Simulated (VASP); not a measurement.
# Sb (P-1) in VASP: notebook

Runs on Sb. Level: PBEsol. Tasks: single point.

Program: VASP 6.6.1. These are calculated values, not measurements. Logs are shortened: lines on timing, memory, paths and dates and some standing lists are left out, and cuts for length are marked.

**1. The cell of the first run**

The typed cell holds 2 atoms: a = 4.493 Å, b = 4.493 Å, c = 4.493 Å, α = 57.20°, β = 57.20°, γ = 57.20°.

**2. Single point, PBEsol (atom 1 (Sb) moved by (-0.225, -0.225) A along x and z)**

File INCAR:

```
SYSTEM = Sb
ALGO     = Normal         ! electronic algorithm
EDIFF    = 1E-6           ! SCF threshold, eV
ENCUT    = 500            ! plane-wave cutoff, eV
GGA      = PS             ! functional
GGA_COMPAT= .FALSE.      
ISIF     = 2              ! what is computed and relaxed
ISMEAR   = 0              ! smearing method
LASPH    = .TRUE.         ! aspherical terms in the spheres
LCHARG   = .FALSE.        ! write CHGCAR
LREAL    = .FALSE.        ! projectors in reciprocal space
LWAVE    = .FALSE.        ! write WAVECAR
NBANDS   = 12             ! bands
NELM     = 120            ! most SCF steps
PREC     = Accurate       ! precision mode
SIGMA    = 0.15           ! smearing width, eV
```

File KPOINTS:

```
k-points
0
G
  12 12 12
  0 0 0
```

File POSCAR:

```
Sb
1.0
    2.1506003320      1.2416496806      3.7440000000
   -2.1506003320      1.2416496806      3.7440000000
    0.0000000000     -2.4832993611      3.7440000000
Sb
2
Direct
    0.1612969738      0.2659189236      0.2136079487
    0.7663600000      0.7663600000      0.7663600000
```

Potentials or basis: VASP PAW PBE potentials, release 64 (Sb).

On the command line:

```bash
$ cat potpaw_PBE.64/Sb/POTCAR > POTCAR
$ mpirun -np 1 vasp_std > vasp.out
```

OUTCAR:

```text
SYSTEM = Sb
   EDIFF = 1E-6
   ENCUT = 500
   GGA = PS
   ISIF = 2
   ISMEAR = 0
   LASPH = .TRUE.
   LREAL = .FALSE.
   NELM = 120
   PREC = Accurate

 ion  position               nearest neighbor table
   1  0.161  0.266  0.214-   2 2.62   2 2.80   2 2.97   2 3.37   2 3.51   2 3.64
   2  0.766  0.766  0.766-   1 2.62   1 2.80   1 2.97   1 3.37   1 3.51   1 3.64

  LATTYP: Found a trigonal (rhomboedric) cell.
 ALAT       =     4.4926953733
 COS(alpha) =     0.5417151843

  Lattice vectors:

 A1 = (   2.1506003320,   1.2416496806,   3.7440000000)
 A2 = (  -2.1506003320,   1.2416496806,   3.7440000000)
 A3 = (   0.0000000000,  -2.4832993611,   3.7440000000)

Analysis of symmetry for initial positions (statically):
=====================================================================
 Subroutine PRICEL returns:
 Original cell was already a primitive cell.

 Routine SETGRP: Setting up the symmetry group for a
 trigonal (rhombohedral) supercell.

 Subroutine GETGRP returns: Found  2 space group operations
 (whereof  1 operations were pure point group operations)
 out of a pool of 12 trial point group operations.

The static configuration has the point symmetry C_1 .
 The point group associated with its full space group is S_2 .

Analysis of symmetry for dynamics (positions and initial velocities):
=====================================================================
 Subroutine PRICEL returns:
 Original cell was already a primitive cell.

 Routine SETGRP: Setting up the symmetry group for a
 trigonal (rhombohedral) supercell.

 Subroutine GETGRP returns: Found  2 space group operations
 (whereof  1 operations were pure point group operations)
 out of a pool of 12 trial point group operations.

The dynamic configuration has the point symmetry C_1 .
 The point group associated with its full space group is S_2 .

 Subroutine INISYM returns: Found  2 space group operations
 (whereof  1 operations are pure point group operations),
 and found     1 'primitive' translations

----------------------------------------------------------------------------------------

                                     Primitive cell

  volume of cell :      59.9854

  direct lattice vectors                    reciprocal lattice vectors
     2.150600332  1.241649681  3.744000000     0.232493222  0.134230024  0.089031339
    -2.150600332  1.241649681  3.744000000    -0.232493222  0.134230024  0.089031339
     0.000000000 -2.483299361  3.744000000     0.000000000 -0.268460048  0.089031339

  length of vectors
     4.492695373  4.492695373  4.492695373     0.282838075  0.282838075  0.282838075

  position of ions in fractional coordinates (direct lattice)
     0.161296974  0.265918924  0.213607949
     0.766360000  0.766360000  0.766360000

  ion indices of the primitive-cell ions
   primitive index   ion index
                 1           1
                 2           2

----------------------------------------------------------------------------------------

 KPOINTS: k-points

Automatic generation of k-mesh.
 Grid dimensions read from file:
 generate k-points for:   12   12   12

 Generating k-lattice:

  Cartesian coordinates                     Fractional coordinates (reciprocal lattice)
     0.019374435  0.011185835  0.007419278     0.083333333  0.000000000  0.000000000
    -0.019374435  0.011185835  0.007419278     0.000000000  0.083333333  0.000000000
     0.000000000 -0.022371671  0.007419278     0.000000000  0.000000000  0.083333333

  Length of vectors
     0.023569840  0.023569840  0.023569840

  Shift w.r.t. Gamma in fractional coordinates (k-lattice)
     0.000000000  0.000000000  0.000000000

 Subroutine IBZKPT returns following result:
 ===========================================

 Found    868 irreducible k-points:

 Following reciprocal coordinates:
            Coordinates               Weight
  0.000000  0.000000  0.000000      1.000000
  0.083333  0.000000 -0.000000      2.000000
  0.000000  0.083333 -0.000000      2.000000
  0.000000  0.000000  0.083333      2.000000
  0.166667  0.000000  0.000000      2.000000
  0.000000  0.166667  0.000000      2.000000
[... 16 lines left out ...]
  0.166667  0.083333  0.000000      2.000000
 -0.166667 -0.000000 -0.083333      2.000000
 [... further k-points ...]
   k-points           NKPTS =    868   k-points in BZ     NKDIM =    868   number of bands    NBANDS=     12
   number of dos      NEDOS =    301   number of ions     NIONS =      2
   total plane-waves  NPLWV =  46656
   dimension x,y,z NGX =    36 NGY =   36 NGZ =   36
   dimension x,y,z NGXF=    72 NGYF=   72 NGZF=   72
   ions per type =               2
   NGX,Y,Z   is equivalent  to a cutoff of  13.32, 13.32, 13.32 a.u.
   NGXF,Y,Z  is equivalent  to a cutoff of  26.64, 26.64, 26.64 a.u.
 SYSTEM =  Sb
   PREC   = accura    normal or accurate (medium, high low for compatibility)
   ISTART =      0    job   : 0-new  1-cont  2-samecut
   ICHARG =      2    charge: 1-file 2-atom 10-const
   ISPIN  =      1    spin polarized calculation?
   LNONCOLLINEAR =      F non collinear calculations
   LSORBIT =      F    spin-orbit coupling
   LASPH  =      T    aspherical Exc in radial PAW
   ENCUT  =  500.0 eV  36.75 Ry    6.06 a.u.   8.19  8.19  8.19*2*pi/ulx,y,z
   NELM   =    120;   NELMIN=  2; NELMDL= -5     # of ELM steps
   EDIFF  = 0.1E-05   stopping-criterion for ELM
   LREAL  =      F    real-space projection
   EDIFFG = 0.1E-04   stopping-criterion for IOM
   NSW    =      0    number of steps for IOM
   IBRION =     -1    ionic relax: 0-MD 1-quasi-New 2-CG
   NFREE  =      0    steps in history (QN), initial steepest desc. (CG)
   ISIF   =      2    stress and relaxation
   ISYM   =      2    0-nonsym 1-usesym 2-fastsym
   POTIM  = 0.5000    time-step for ionic-motion
   TEBEG  =    0.0;   TEEND  =   0.0 temperature during run
   PSTRESS=    0.0 pullay stress
   NELECT =      10.0000    total number of electrons
   NUPDOWN=      -1.0000    fix difference up-down
   EMIN   =  10.00;   EMAX   =-10.00  energy-range for DOS
   EFERMI =   0.00;   METHOD = LEGACY
   ISMEAR =     0;   SIGMA  =   0.15  broadening in eV -4-tet -1-fermi 0-gaus
   EFERMI_NEDOS =   21; number of points for ismear=-14 and -15
   IALGO  =     38    algorithm
   IMIX   =      4    mixing-type and parameters
     AMIX     =   0.40;   BMIX     =  1.00
     AMIX_MAG =   1.60;   BMIX_MAG =  1.00
  volume/ion in A,a.u.               =      29.99       202.40
  Fermi-wavevector in a.u.,A,eV,Ry     =   0.901003  1.702649 11.045295  0.811806
  Thomas-Fermi vector in A             =   2.024030
   LORBIT       =      0    0 simple, 1 ext, 2 COOP (PROOUT), +10 PAW based schemes
   GGA     = PS    functional components
   LHFCALC =     F    Hartree Fock is set to
   AEXX    =    0.0000 exact exchange contribution
   IVDW    =     0    specifies the selected vdW correction
   LEPSILON=     F    determine dielectric tensor
   LRPA    =     F    only Hartree local field effects (RPA)
 non-spin polarized calculation
 Gauss-broadening in eV      SIGMA  =   0.15
  energy-cutoff  :      500.00
  volume of cell :       59.99
 maximum number of plane-waves:      1536
 NGX is ok and might be reduce to    36

 number of electron      10.0000000 magnetization

 Free energy of the ion-electron system (eV)
  ---------------------------------------------------
  ext. energy  EPLUGINS =         0.00000000
  ---------------------------------------------------
  free energy    TOTEN  =        -8.75478497 eV

  energy without entropy =       -8.75149804  energy(sigma->0) =       -8.75314150

 E-fermi :   7.1803     XC(G=0):  -9.6489

 val. band max:        7.1637345188   @ k =   0.5000  -0.0833  -0.1667
 cond. band min:       7.1810037926   @ k =  -0.3333   0.5000  -0.2500
 fundamental gap:      0.0172692737
 Fermi energy:         7.1803168946

 k-point     1 :       0.0000    0.0000    0.0000
  band No.  band energies     occupation
      1      -5.8718      2.00000
      2       2.6905      2.00000
      3       4.6681      2.00000
      4       5.5288      2.00000
      5       5.7180      2.00000
      6       8.2944      0.00000
      7       8.9444      0.00000
      8      10.4459      0.00000
      9      12.2047      0.00000
     10      13.0974      0.00000
     11      13.3799      0.00000
     12      13.4403      0.00000

 k-point     2 :       0.0833    0.0000   -0.0000
  band No.  band energies     occupation
      1      -5.7996      2.00000
      2       2.3208      2.00000
      3       4.6590      2.00000
      4       5.6489      2.00000
      5       5.6512      2.00000
      6       8.3940      0.00000
      7       8.8948      0.00000
      8      10.3168      0.00000
      9      12.1478      0.00000
     10      12.4284      0.00000
     11      12.9437      0.00000
     12      14.1124      0.00000

 k-point     3 :       0.0000    0.0833   -0.0000
  band No.  band energies     occupation
      1      -5.7926      2.00000
      2       2.2142      2.00000
      3       4.7996      2.00000
      4       5.4821      2.00000
      5       5.7886      2.00000
      6       8.4164      0.00000
      7       9.0005      0.00000
      8      10.2318      0.00000
      9      11.8529      0.00000
     10      12.7770      0.00000
     11      12.8911      0.00000
     12      14.0781      0.00000
[... 286 lines left out ...]
 k-point    23 :       0.1667    0.0833    0.0000
  band No.  band energies     occupation
      1      -5.6195      2.00000
      2       1.6671      2.00000
      3       4.3112      2.00000
      4       5.1811      2.00000
      5       6.5378      2.00000
      6       8.0968      0.00000
      7       8.7856      0.00000
      8      10.2721      0.00000
      9      11.8147      0.00000
     10      12.7644      0.00000
     11      13.0740      0.00000
     12      14.7350      0.00000

 k-point    24 :      -0.1667   -0.0000   -0.0833
  band No.  band energies     occupation
      1      -5.6094      2.00000
      2       1.5303      2.00000
      3       4.6390      2.00000
      4       5.1374      2.00000
      5       6.1732      2.00000
      6       8.5565      0.00000
      7       9.0552      0.00000
      8       9.7552      0.00000
      9      11.4930      0.00000
     10      12.8851      0.00000
     11      13.2781      0.00000
     12      14.7862      0.00000

 [... further k-points ...]
[... 5 lines left out ...]
  --------------------------------------------------------------------------------------
  -------------------------------------------------------------------------------------
  Total        2.6348389      2.1693969      1.6188469     -1.4945368     -0.3643768      1.8034413
  in kB       70.3750588     57.9433668     43.2384870    -39.9182326     -9.7322992     48.1688985
  external PRESSURE =      57.1856375 kB  Pullay stress =       0.0000000 kB

 VOLUME and BASIS-vectors are now :
 -----------------------------------------------------------------------------
  energy-cutoff  :      500.00
  volume of cell :       59.99
      direct lattice vectors                 reciprocal lattice vectors
     2.150600332  1.241649681  3.744000000     0.232493222  0.134230024  0.089031339
    -2.150600332  1.241649681  3.744000000    -0.232493222  0.134230024  0.089031339
     0.000000000 -2.483299361  3.744000000     0.000000000 -0.268460048  0.089031339

 POSITION                                       TOTAL-FORCE (eV/Angst)
 -----------------------------------------------------------------------------------
     -0.22500      0.00000      2.39924         1.407964     -0.302638      1.964759
      0.00000      0.00000      8.60776        -1.407964      0.302638     -1.964759
 -----------------------------------------------------------------------------------
    total drift:                               -0.000000      0.000000     -0.000000

  FREE ENERGIE OF THE ION-ELECTRON SYSTEM (eV)
  ---------------------------------------------------
  free  energy   TOTEN  =        -8.7547849693 eV

  energy  without entropy=       -8.7514980397  energy(sigma->0) =       -8.75314150
```

It took 15 min on 1 thread of Oxide Virtual Turin-like, shared host; peak memory 0.57 GiB.

Results:

```
Free energy            : -8.7548 eV
Pressure               : 5.7 GPa
Largest force          : 2.436 eV/Å
Band gap on the k mesh : zero (bands 5 and 6 overlap by 0.36 eV)
```

Forces in eV/Å, atoms in the order of the input:
```
Sb   1.408 -0.303  1.965
Sb  -1.408  0.303 -1.965
```

Levels at points of the mesh, in eV from the Fermi level:
| k point | band 2 | band 3 | band 4 | band 5 | band 6 | band 7 | band 8 | band 9 |
| --- | --- | --- | --- | --- | --- | --- | --- | --- |
| (0.00, 0.00, 0.00) | -4.49 | -2.51 | -1.65 | -1.46 | 1.11 | 1.76 | 3.27 | 5.02 |
| (0.50, 0.00, 0.00) | -8.91 | -2.85 | -1.90 | -0.71 | -0.15 | 0.89 | 1.52 | 7.10 |
| (0.00, 0.50, 0.00) | -10.20 | -2.40 | -2.29 | -0.43 | 0.05 | 1.32 | 1.37 | 7.74 |
| (0.00, 0.00, 0.50) | -9.60 | -2.57 | -2.12 | -0.50 | 0.00 | 0.95 | 1.65 | 7.38 |
| (0.50, 0.50, 0.00) | -8.34 | -5.02 | -3.79 | -3.40 | 0.76 | 5.56 | 6.30 | 7.20 |
| (0.50, 0.00, 0.50) | -9.21 | -4.52 | -3.78 | -3.65 | 1.27 | 5.30 | 5.91 | 7.75 |
| (0.00, 0.50, 0.50) | -7.62 | -5.50 | -4.04 | -3.10 | 0.54 | 5.46 | 6.67 | 6.87 |
| (0.50, 0.50, 0.50) | -8.25 | -2.44 | -1.10 | -1.08 | -0.21 | 1.19 | 1.70 | 6.48 |

Caveat: the cell differs from its parent crystal (atom 1 (Sb) moved by (-0.225, -0.225) A along x and z); the cell stands under pressure; the PAW data sets were made with another functional, which shifts forces and pressure a little; spin-orbit coupling is left out, which moves the levels of the heavy elements.

**3. Single point, PBEsol (atom 1 (Sb) moved by (-0.225, +0.225) A along x and z)**

File INCAR:

```
SYSTEM = Sb
ALGO = Normal ; EDIFF = 1E-6
ENCUT = 500 ; GGA = PS
GGA_COMPAT = .FALSE. ; ISIF = 2
ISMEAR = 0 ; LASPH = .TRUE.
LCHARG = .FALSE. ; LREAL = .FALSE.
LWAVE = .FALSE. ; NBANDS = 12
NELM = 120 ; PREC = Accurate
SIGMA = 0.15
```

KPOINTS is that of step 2.

POSCAR: that of step 2 with these lines changed.

```diff
@@ -8,3 +8,3 @@
 Direct
-    0.1612969738      0.2659189236      0.2136079487
+    0.2013610764      0.3059830262      0.2536720513
     0.7663600000      0.7663600000      0.7663600000
```

Potentials or basis: VASP PAW PBE potentials, release 64 (Sb).

On the command line:

```bash
$ cat potpaw_PBE.64/Sb/POTCAR > POTCAR
$ mpirun -np 1 vasp_std > vasp.out
```

Wall time 13 min (1 thread of Oxide Virtual Turin-like, shared host); peak memory 0.57 GiB.

Results (log left out):

```yaml
Free_energy: -9.0762 eV
Pressure: -1.0 GPa
Largest_force: 0.135 eV/Å
Band_gap_on_the_k_mesh: zero (bands 5 and 6 overlap by 0.62 eV)
```

Forces on the atoms (eV/Å):
```
Sb   0.087 -0.095 -0.041
Sb  -0.087  0.095  0.041
```

Stress tensor (GPa, compression positive):
```
 0.69 -0.26  1.00
-0.26 -1.00 -0.33
 1.00 -0.33 -2.66
```

Levels at points of the mesh, in eV from the Fermi level:
| k point | band 3 | band 4 | band 5 | band 6 | band 7 | band 8 |
| --- | --- | --- | --- | --- | --- | --- |
| (0.00, 0.00, 0.00) | -2.15 | -1.48 | -1.25 | 2.67 | 2.86 | 3.37 |
| (0.50, 0.00, 0.00) | -1.41 | -0.90 | -0.81 | -0.38 | 0.31 | 0.59 |
| (0.00, 0.50, 0.00) | -1.71 | -0.91 | -0.34 | -0.18 | 0.19 | 0.54 |
| (0.00, 0.00, 0.50) | -1.38 | -1.32 | -0.28 | -0.18 | 0.26 | 0.59 |
| (0.50, 0.50, 0.00) | -5.53 | -3.81 | -3.18 | 1.77 | 5.39 | 5.43 |
| (0.50, 0.00, 0.50) | -5.18 | -3.80 | -3.27 | 2.05 | 5.18 | 5.29 |
| (0.00, 0.50, 0.50) | -5.53 | -3.66 | -3.34 | 1.79 | 5.21 | 5.56 |
| (0.50, 0.50, 0.50) | -1.16 | -0.62 | 0.04 | 0.20 | 0.73 | 0.95 |

Caveat: the cell differs from its parent crystal (atom 1 (Sb) moved by (-0.225, +0.225) A along x and z); the PAW data sets were made with another functional, which shifts forces and pressure a little; spin-orbit coupling is left out, which moves the levels of the heavy elements.
